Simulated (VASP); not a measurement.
# Al3Cu2 (P-3m1) in VASP: further runs

Al3Cu2 is run at these levels: r2SCAN; tasks: single point.

Program: VASP 6.6.1. These are calculated values, not measurements. Logs are shortened: lines on timing, memory, paths and dates and some standing lists are left out, and cuts for length are marked.

**1. The cell of the first run**

Symmetry: P-3m1, No. 164, trigonal system. The conventional cell has a = 4.092 Å, b = 4.092 Å, c = 4.993 Å, α = 90.00°, β = 90.00°, γ = 120.00°. Within 3.3 Å of Al (site symmetry -3m) lie 6 Cu at 2.49 Å and 6 Al at 2.94 Å. Al (site symmetry 3m) has 5 Cu at 2.44 to 2.55 Å and 6 Al at 2.80 to 2.94 Å within 3.2 Å. Within 3.2 Å of Cu (site symmetry 3m) lie 8 Al at 2.44 to 2.55 Å and 3 Cu at 2.85 Å.

**2. Single point, r2SCAN**

POSCAR reads:

```
Al3Cu2
1.0
    4.0919516368      0.0000000000      0.0000000000
   -2.0459758184      3.5437340685      0.0000000000
    0.0000000000      0.0000000000      4.9927787000
Al Cu
3 2
Direct
    0.0000000000      0.0000000000      0.0000000000
    0.3333333333      0.6666666667      0.3499253500
    0.6666666667      0.3333333333      0.6500746500
    0.3333333333      0.6666666667      0.8395121300
    0.6666666667      0.3333333333      0.1604878700
```

INCAR.step1 reads:

```
SYSTEM = Al3Cu2
  PREC = Accurate
  ENCUT = 520
  ISMEAR = 0
  SIGMA = 0.1
  LREAL = .False.
  LASPH = .True.
  NELM = 80
  NBANDS = 24
  GGA = PE
  ALGO = Normal
  EDIFF = 1E-4
  LWAVE = .True.
  LCHARG = .False.
```

INCAR.step2 reads:

```
SYSTEM = Al3Cu2
  PREC = Accurate
  ENCUT = 520
  EDIFF = 1E-6
  ISMEAR = 0
  SIGMA = 0.1
  LREAL = .False.
  LASPH = .True.
  NELM = 80
  ALGO = Normal
  ISIF = 2
  LWAVE = .False.
  LCHARG = .False.
  METAGGA = R2SCAN
  LMIXTAU = .True.
  NBANDS = 24
  ISTART = 1
```

KPOINTS reads:

```
regular mesh
0
Gamma
  6 6 4
  0 0 0
```

Potentials or basis: VASP PAW PBE potentials, release 64 (Al, Cu).

Started as:

```bash
$ cat potpaw_PBE.64/Al/POTCAR potpaw_PBE.64/Cu/POTCAR > POTCAR
$ cp INCAR.step1 INCAR
$ mpirun -np 1 vasp_std > vasp.out
$ cp INCAR.step2 INCAR
$ mpirun -np 1 vasp_std > vasp.out
```

OUTCAR:

```text
SYSTEM = Al3Cu2
   PREC = Accurate
   ENCUT = 520
   EDIFF = 1E-6
   ISMEAR = 0
   LREAL = .False.
   LASPH = .True.
   NELM = 80
   ISIF = 2
   METAGGA = R2SCAN
   ISTART = 1

 ion  position               nearest neighbor table
   1  0.000  0.000  0.000-   4 2.49   5 2.49   4 2.49   5 2.49   5 2.49   4 2.49   2 2.94   3 2.94
                             2 2.94   3 2.94   2 2.94   3 2.94
   2  0.333  0.667  0.350-   4 2.44   5 2.54   5 2.54   5 2.54   4 2.55   3 2.80   3 2.80   3 2.80
                             1 2.94   1 2.94   1 2.94
   3  0.667  0.333  0.650-   5 2.44   4 2.54   4 2.54   4 2.54   5 2.55   2 2.80   2 2.80   2 2.80
                             1 2.94   1 2.94   1 2.94
   4  0.333  0.667  0.840-   2 2.44   1 2.49   1 2.49   1 2.49   3 2.54   3 2.54   3 2.54   2 2.55

   5  0.667  0.333  0.160-   3 2.44   1 2.49   1 2.49   1 2.49   2 2.54   2 2.54   2 2.54   3 2.55

  LATTYP: Found a hexagonal cell.
 ALAT       =     4.0919516368
 C/A-ratio  =     1.2201460680

  Lattice vectors:

 A1 = (   4.0919516368,   0.0000000000,   0.0000000000)
 A2 = (  -2.0459758184,   3.5437340685,   0.0000000000)
 A3 = (   0.0000000000,   0.0000000000,   4.9927787000)

Analysis of symmetry for initial positions (statically):
=====================================================================
 Subroutine PRICEL returns:
 Original cell was already a primitive cell.

 Routine SETGRP: Setting up the symmetry group for a
 hexagonal supercell.

 Subroutine GETGRP returns: Found 12 space group operations
 (whereof 12 operations were pure point group operations)
 out of a pool of 24 trial point group operations.

The static configuration has the point symmetry D_3d.

Analysis of symmetry for dynamics (positions and initial velocities):
=====================================================================
 Subroutine PRICEL returns:
 Original cell was already a primitive cell.

 Routine SETGRP: Setting up the symmetry group for a
 hexagonal supercell.

 Subroutine GETGRP returns: Found 12 space group operations
 (whereof 12 operations were pure point group operations)
 out of a pool of 24 trial point group operations.

The dynamic configuration has the point symmetry D_3d.

 Subroutine INISYM returns: Found 12 space group operations
 (whereof 12 operations are pure point group operations),
 and found     1 'primitive' translations

----------------------------------------------------------------------------------------

                                     Primitive cell

  volume of cell :      72.3992

  direct lattice vectors                    reciprocal lattice vectors
     4.091951637  0.000000000  0.000000000     0.244382165  0.141094109  0.000000000
    -2.045975818  3.543734069  0.000000000     0.000000000  0.282188217  0.000000000
     0.000000000  0.000000000  4.992778700     0.000000000  0.000000000  0.200289270

  length of vectors
     4.091951637  4.091951637  4.992778700     0.282188217  0.282188217  0.200289270

  position of ions in fractional coordinates (direct lattice)
     0.000000000  0.000000000  0.000000000
     0.333333333  0.666666667  0.349925350
     0.666666667  0.333333333  0.650074650
     0.333333333  0.666666667  0.839512130
     0.666666667  0.333333333  0.160487870

  ion indices of the primitive-cell ions
   primitive index   ion index
                 1           1
                 2           2
                 3           3
                 4           4
                 5           5

----------------------------------------------------------------------------------------

 KPOINTS: regular mesh

Automatic generation of k-mesh.
 Grid dimensions read from file:
 generate k-points for:    6    6    4

 Generating k-lattice:

  Cartesian coordinates                     Fractional coordinates (reciprocal lattice)
     0.040730361  0.023515685  0.000000000     0.166666667  0.000000000  0.000000000
     0.000000000  0.047031370  0.000000000     0.000000000  0.166666667  0.000000000
     0.000000000  0.000000000  0.050072317     0.000000000  0.000000000  0.250000000

  Length of vectors
     0.047031370  0.047031370  0.050072317

  Shift w.r.t. Gamma in fractional coordinates (k-lattice)
     0.000000000  0.000000000  0.000000000

 Subroutine IBZKPT returns following result:
 ===========================================

 Found     24 irreducible k-points:

 Following reciprocal coordinates:
            Coordinates               Weight
  0.000000  0.000000  0.000000      1.000000
  0.166667  0.000000  0.000000      6.000000
  0.333333  0.000000  0.000000      6.000000
  0.500000  0.000000  0.000000      3.000000
  0.166667  0.166667  0.000000      6.000000
  0.333333  0.166667  0.000000     12.000000
[... 16 lines left out ...]
  0.333333  0.166667  0.500000     12.000000
  0.333333  0.333333  0.500000      2.000000
   k-points           NKPTS =     24   k-points in BZ     NKDIM =     24   number of bands    NBANDS=     24
   number of dos      NEDOS =    301   number of ions     NIONS =      5
   total plane-waves  NPLWV =  36000
   dimension x,y,z NGX =    30 NGY =   30 NGZ =   40
   dimension x,y,z NGXF=    60 NGYF=   60 NGZF=   80
   ions per type =               3   2
   NGX,Y,Z   is equivalent  to a cutoff of  12.19, 12.19, 13.32 a.u.
   NGXF,Y,Z  is equivalent  to a cutoff of  24.38, 24.38, 26.64 a.u.
 SYSTEM =  Al3Cu2
   PREC   = accura    normal or accurate (medium, high low for compatibility)
   ISTART =      1    job   : 0-new  1-cont  2-samecut
   ICHARG =      0    charge: 1-file 2-atom 10-const
   ISPIN  =      1    spin polarized calculation?
   LNONCOLLINEAR =      F non collinear calculations
   LSORBIT =      F    spin-orbit coupling
   LASPH  =      T    aspherical Exc in radial PAW
   ENCUT  =  520.0 eV  38.22 Ry    6.18 a.u.   7.61  7.61  9.28*2*pi/ulx,y,z
   NELM   =     80;   NELMIN=  2; NELMDL=  0     # of ELM steps
   EDIFF  = 0.1E-05   stopping-criterion for ELM
   LREAL  =      F    real-space projection
   EDIFFG = 0.1E-04   stopping-criterion for IOM
   NSW    =      0    number of steps for IOM
   IBRION =     -1    ionic relax: 0-MD 1-quasi-New 2-CG
   NFREE  =      0    steps in history (QN), initial steepest desc. (CG)
   ISIF   =      2    stress and relaxation
   ISYM   =      2    0-nonsym 1-usesym 2-fastsym
   POTIM  = 0.5000    time-step for ionic-motion
   TEBEG  =    0.0;   TEEND  =   0.0 temperature during run
   PSTRESS=    0.0 pullay stress
   NELECT =      31.0000    total number of electrons
   NUPDOWN=      -1.0000    fix difference up-down
   EMIN   =  10.00;   EMAX   =-10.00  energy-range for DOS
   EFERMI =   0.00;   METHOD = LEGACY
   ISMEAR =     0;   SIGMA  =   0.10  broadening in eV -4-tet -1-fermi 0-gaus
   EFERMI_NEDOS =   21; number of points for ismear=-14 and -15
   IALGO  =     38    algorithm
   IMIX   =      4    mixing-type and parameters
     AMIX     =   0.40;   BMIX     =  1.00
     AMIX_MAG =   1.60;   BMIX_MAG =  1.00
  volume/ion in A,a.u.               =      14.48        97.71
  Fermi-wavevector in a.u.,A,eV,Ry     =   1.233912  2.331755 20.715388  1.522538
  Thomas-Fermi vector in A             =   2.368623
   LORBIT       =      0    0 simple, 1 ext, 2 COOP (PROOUT), +10 PAW based schemes
   METAGGA = R2SCAN    functional components
   LHFCALC =     F    Hartree Fock is set to
   AEXX    =    0.0000 exact exchange contribution
   IVDW    =     0    specifies the selected vdW correction
   LEPSILON=     F    determine dielectric tensor
   LRPA    =     F    only Hartree local field effects (RPA)
 non-spin polarized calculation
 Gauss-broadening in eV      SIGMA  =   0.10
  energy-cutoff  :      520.00
  volume of cell :       72.40
 maximum number of plane-waves:      2010
   NGX = 15   NGY = 15   NGZ = 19

 number of electron      30.9999996 magnetization

 Free energy of the ion-electron system (eV)
  ---------------------------------------------------
  ext. energy  EPLUGINS =         0.00000000
  ---------------------------------------------------
  free energy    TOTEN  =       -42.79907571 eV

  energy without entropy =      -42.78968660  energy(sigma->0) =      -42.79438115

 E-fermi :   8.3266     XC(G=0): -11.7645

 val. band max:        8.3029463257   @ k =   0.0000   0.3333   0.2500
 cond. band min:       8.3268474993   @ k =   0.1667   0.1667   0.2500
 fundamental gap:      0.0239011735
 Fermi energy:         8.3265972317

 k-point     1 :       0.0000    0.0000    0.0000
  band No.  band energies     occupation
      1      -3.5117      2.00000
      2       1.6113      2.00000
      3       2.1790      2.00000
      4       2.7793      2.00000
      5       2.7794      2.00000
      6       3.1428      2.00000
[... 16 lines left out ...]
     23      14.5228      0.00000
     24      14.5228      0.00000

 k-point     2 :       0.1667    0.0000    0.0000
  band No.  band energies     occupation
      1      -3.1637      2.00000
      2       1.7851      2.00000
      3       2.1560      2.00000
      4       2.8197      2.00000
      5       2.8827      2.00000
      6       3.0755      2.00000
[... 16 lines left out ...]
     23      13.9199      0.00000
     24      14.4146      0.00000

 k-point     3 :       0.3333    0.0000    0.0000
  band No.  band energies     occupation
      1      -2.1426      2.00000
      2       1.4174      2.00000
      3       2.0286      2.00000
      4       2.7362      2.00000
      5       3.1124      2.00000
      6       3.1333      2.00000
[... 16 lines left out ...]
     23      14.6841      0.00000
     24      15.6924      0.00000
[... 514 lines left out ...]
 k-point    23 :       0.3333    0.1667    0.5000
  band No.  band energies     occupation
      1      -0.0810      2.00000
      2       0.6976      2.00000
      3       1.5134      2.00000
      4       2.1637      2.00000
      5       2.5893      2.00000
      6       3.0411      2.00000
[... 16 lines left out ...]
     23      15.7282      0.00000
     24      15.9749      0.00000

 k-point    24 :       0.3333    0.3333    0.5000
  band No.  band energies     occupation
      1       1.2359      2.00000
      2       1.3515      2.00000
      3       1.3516      2.00000
      4       1.7515      2.00000
      5       1.7515      2.00000
      6       2.6152      2.00000
[... 16 lines left out ...]
     23      15.5806      0.00000
     24      15.5807      0.00000

------------------------ aborting loop because EDIFF is reached ----------------------------------------

  FORCE on cell =-STRESS in cart. coord.  units (eV):
  Direction    XX          YY          ZZ          XY          YZ          ZX
  --------------------------------------------------------------------------------------
  -------------------------------------------------------------------------------------
  Total       -0.0242079     -0.0242079      0.4800218      0.0000000      0.0000000      0.0000000
  in kB       -0.5357146     -0.5357146     10.6227655      0.0000000      0.0000000      0.0000000
  external PRESSURE =       3.1837787 kB  Pullay stress =       0.0000000 kB

 VOLUME and BASIS-vectors are now :
 -----------------------------------------------------------------------------
  energy-cutoff  :      520.00
  volume of cell :       72.40
      direct lattice vectors                 reciprocal lattice vectors
     4.091951637  0.000000000  0.000000000     0.244382165  0.141094109  0.000000000
    -2.045975818  3.543734069  0.000000000     0.000000000  0.282188217  0.000000000
     0.000000000  0.000000000  4.992778700     0.000000000  0.000000000  0.200289270

 POSITION                                       TOTAL-FORCE (eV/Angst)
 -----------------------------------------------------------------------------------
      0.00000      0.00000      0.00000         0.000000      0.000000      0.000000
     -0.00000      2.36249      1.74710        -0.000000      0.000000     -0.043828
      2.04598      1.18124      3.24568        -0.000000     -0.000000      0.043828
     -0.00000      2.36249      4.19150        -0.000000      0.000000      0.022112
      2.04598      1.18124      0.80128         0.000000     -0.000000     -0.022112
 -----------------------------------------------------------------------------------
    total drift:                               -0.000000      0.000000      0.000000

  FREE ENERGIE OF THE ION-ELECTRON SYSTEM (eV)
  ---------------------------------------------------
  free  energy   TOTEN  =       -42.7990757115 eV

  energy  without entropy=      -42.7896865954  energy(sigma->0) =      -42.79438115
```

It took 87 s on 1 thread of AMD EPYC 9R45 (Zen 5), shared host; peak memory 0.18 GiB.

What came out:

```
Free energy            : -42.7991 eV
Pressure               : 0.3 GPa
Largest force          : 0.044 eV/Å
Band gap on the k mesh : zero (an odd number of electrons rules out a gap without spin polarisation)
```

Forces in eV/Å, atoms in the order of the input:
```
Al   0.000  0.000  0.000
Al   0.000  0.000 -0.044
Al   0.000  0.000  0.044
Cu   0.000  0.000  0.022
Cu   0.000  0.000 -0.022
```

Levels at points of the mesh, in eV from the Fermi level:
| k point | band 13 | band 14 | band 15 | band 16 | band 17 | band 18 |
| --- | --- | --- | --- | --- | --- | --- |
| (0.00, 0.00, 0.00) | -3.78 | -0.20 | -0.20 | 1.42 | 1.42 | 2.94 |
| (0.50, 0.00, 0.00) | -3.24 | -3.19 | -2.71 | -0.77 | 0.09 | 0.55 |
| (0.00, 0.00, 0.50) | 1.26 | 1.26 | 1.39 | 1.39 | 1.86 | 2.56 |
| (0.50, 0.00, 0.50) | -4.28 | -3.66 | -1.87 | -0.19 | 0.93 | 1.15 |

Caveat: the PAW data sets were made with another functional, which shifts forces and pressure a little.

**3. Single point, r2SCAN**

POSCAR is that of step 2.

INCAR.step1 reads:

```
PREC     = Accurate       # precision mode
ENCUT    = 520            # plane-wave cutoff, eV
ISMEAR   = 0              # smearing method
SIGMA    = 0.01           # smearing width, eV
LREAL    = False          # projectors in reciprocal space
LASPH    = True           # aspherical terms in the spheres
NELM     = 80             # most SCF steps
NBANDS   = 24             # bands
GGA      = PE             # functional
ALGO     = Normal         # electronic algorithm
EDIFF    = 1E-4           # SCF threshold, eV
LWAVE    = True           # write WAVECAR
LCHARG   = False          # write CHGCAR
```

INCAR.step2 reads:

```
PREC     = Accurate       # precision mode
ENCUT    = 520            # plane-wave cutoff, eV
EDIFF    = 1E-6           # SCF threshold, eV
ISMEAR   = 0              # smearing method
SIGMA    = 0.01           # smearing width, eV
LREAL    = False          # projectors in reciprocal space
LASPH    = True           # aspherical terms in the spheres
NELM     = 80             # most SCF steps
ALGO     = Normal         # electronic algorithm
ISIF     = 2              # what is computed and relaxed
LWAVE    = False          # write WAVECAR
LCHARG   = False          # write CHGCAR
METAGGA  = R2SCAN         # meta-GGA
LMIXTAU  = True         
NBANDS   = 24             # bands
ISTART   = 1
```

KPOINTS reads:

```
Automatic mesh
0
Gamma
  6 6 4
```

Potentials or basis: VASP PAW PBE potentials, release 64 (Al, Cu).

Started as:

```bash
$ cat potpaw_PBE.64/Al/POTCAR potpaw_PBE.64/Cu/POTCAR > POTCAR
$ cp INCAR.step1 INCAR
$ mpirun -np 1 vasp_std > vasp.out
$ cp INCAR.step2 INCAR
$ mpirun -np 1 vasp_std > vasp.out
```

Run time: 98 s. Hardware: 1 thread of AMD EPYC 9R45 (Zen 5), shared host; peak memory 0.17 GiB.

The run converged. Its results:

```
Free energy            : -42.7926 eV
Pressure               : 0.3 GPa
Largest force          : 0.062 eV/Å
Band gap on the k mesh : zero (an odd number of electrons rules out a gap without spin polarisation)
```

Forces on the atoms (eV/Å):
```
Al   0.000  0.000  0.000
Al   0.000  0.000 -0.062
Al   0.000  0.000  0.062
Cu   0.000  0.000  0.021
Cu   0.000  0.000 -0.021
```

Stress tensor (GPa, compression positive):
```
-0.26  0.00  0.00
 0.00 -0.26  0.00
 0.00  0.00  1.44
```

Levels at points of the mesh, in eV from the Fermi level:
| k point | band 11 | band 12 | band 13 | band 14 | band 15 | band 16 | band 17 | band 18 | band 19 | band 20 |
| --- | --- | --- | --- | --- | --- | --- | --- | --- | --- | --- |
| (0.00, 0.00, 0.00) | -4.29 | -3.79 | -3.78 | -0.20 | -0.20 | 1.42 | 1.42 | 2.94 | 3.44 | 5.73 |
| (0.50, 0.00, 0.00) | -4.42 | -4.25 | -3.24 | -3.19 | -2.71 | -0.77 | 0.09 | 0.55 | 3.15 | 4.04 |
| (0.00, 0.00, 0.50) | -4.34 | -4.34 | 1.26 | 1.26 | 1.39 | 1.39 | 1.86 | 2.57 | 2.57 | 2.59 |
| (0.50, 0.00, 0.50) | -4.45 | -4.36 | -4.27 | -3.66 | -1.87 | -0.19 | 0.93 | 1.15 | 5.50 | 5.80 |

Caveat: the PAW data sets were made with another functional, which shifts forces and pressure a little.

**4. Single point, r2SCAN**

POSCAR is that of step 3.

INCAR.step1 reads:

```
  ALGO = Normal
  EDIFF = 1E-4
  ENCUT = 520
  GGA = PE
  ISMEAR = 0
  LASPH = True
  LCHARG = False
  LREAL = False
  LWAVE = True
  NBANDS = 24
  NELM = 100
  PREC = Accurate
  SIGMA = 0.05
```

INCAR.step2 reads:

```
  ALGO = Normal
  EDIFF = 1E-7
  ENCUT = 520
  ISIF = 2
  ISMEAR = 0
  ISTART = 1
  LASPH = True
  LCHARG = True
  LELF = True
  LMIXTAU = True
  LREAL = False
  LVHAR = True
  LWAVE = False
  METAGGA = R2SCAN
  NBANDS = 24
  NELM = 100
  PREC = Accurate
  SIGMA = 0.05
```

KPOINTS reads:

```
k-points
0
Gamma
  6 6 4
```

Started as:

```bash
$ cat potpaw_PBE.64/Al/POTCAR potpaw_PBE.64/Cu/POTCAR > POTCAR
$ cp INCAR.step1 INCAR
$ mpirun -np 1 vasp_std > vasp.out
$ cp INCAR.step2 INCAR
$ mpirun -np 1 vasp_std > vasp.out
```

Wall time 2 min (1 thread of AMD EPYC 9R45 (Zen 5), shared host); peak memory 0.18 GiB.

The run converged. Its results:

```yaml
Free_energy: -42.7950 eV
Pressure: 0.3 GPa
Largest_force: 0.059 eV/Å
Band_gap_on_the_k_mesh: zero (an odd number of electrons rules out a gap without spin polarisation)
```

Forces on the atoms (eV/Å):
```
Al   0.000  0.000  0.000
Al   0.000  0.000 -0.059
Al   0.000  0.000  0.059
Cu   0.000  0.000  0.022
Cu   0.000  0.000 -0.022
```

Stress tensor (GPa, compression positive):
```
-0.17  0.00  0.00
 0.00 -0.17  0.00
 0.00  0.00  1.21
```

Levels at points of the mesh, in eV from the Fermi level:
| k point | band 11 | band 12 | band 13 | band 14 | band 15 | band 16 | band 17 | band 18 | band 19 | band 20 |
| --- | --- | --- | --- | --- | --- | --- | --- | --- | --- | --- |
| (0.00, 0.00, 0.00) | -4.30 | -3.79 | -3.78 | -0.20 | -0.20 | 1.42 | 1.42 | 2.93 | 3.43 | 5.73 |
| (0.50, 0.00, 0.00) | -4.43 | -4.25 | -3.24 | -3.19 | -2.71 | -0.77 | 0.09 | 0.55 | 3.15 | 4.04 |
| (0.00, 0.00, 0.50) | -4.34 | -4.34 | 1.26 | 1.26 | 1.39 | 1.39 | 1.86 | 2.56 | 2.56 | 2.59 |
| (0.50, 0.00, 0.50) | -4.45 | -4.36 | -4.28 | -3.66 | -1.87 | -0.19 | 0.92 | 1.15 | 5.50 | 5.80 |

Caveat: the PAW data sets were made with another functional, which shifts forces and pressure a little.

**5. Overview**

| smearing | gap on the mesh (eV) | pressure (GPa) | largest force (eV/Å) |
| --- | --- | --- | --- |
| gaussian 0.1 eV | none | 0.3 | 0.04 |
| gaussian 0.01 eV | none | 0.3 | 0.06 |
| gaussian 0.05 eV | none | 0.3 | 0.06 |

Alike in all rows: task single point; level r2SCAN; potentials or basis VASP PAW PBE potentials, release 64 (Al, Cu); no spin polarisation; cell as given; k mesh 6 × 6 × 4; cutoff (eV) 520.

Caveats: the PAW data sets were made with another functional, which shifts forces and pressure a little.

Absolute energies hang on the potentials; compare differences alone.

The gap in the log of VASP goes by the Fermi energy; the results here count the filled bands.